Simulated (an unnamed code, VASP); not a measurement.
# Ga: VASP beside the unnamed code

```
CELL_PARAMETERS angstrom
0.00000 1.81546 1.81546
1.81546 0.00000 1.81546
1.81546 1.81546 0.00000
ATOMIC_POSITIONS crystal
Ga 0.00000 0.00000 0.00000
```

Alike in both runs: task relaxation of cell and atoms; functional PBE; k mesh 17 × 17 × 17; occupations fermi-dirac, width 0.05 eV; no spin polarisation.

|  | VASP | unnamed code |
| --- | --- | --- |
| version | VASP 6.6.1 | unnamed code |
| potentials or method | VASP PAW PBE potentials, release 64 (Ga_d) | PAW with the unnamed code's default frozen-core files, scalar-relativistic |
| plane-wave cutoff (eV) | 600 | 420 |
| valence electrons in the cell | 13 | 13 |

The unnamed code gave:

```
relaxed volume (Å³/atom)                                        : 18.99
relaxed length of the cell vector where the two differ most in proportion (Å) : 2.994
```

**Question.** What did VASP give for the same quantities?

**Answer.** Relaxed volume (Å³/atom): 18.94; relaxed length of the cell vector where the two differ most in proportion (Å): 2.992.

Noted on VASP's run: the volume moved by over 15 %.
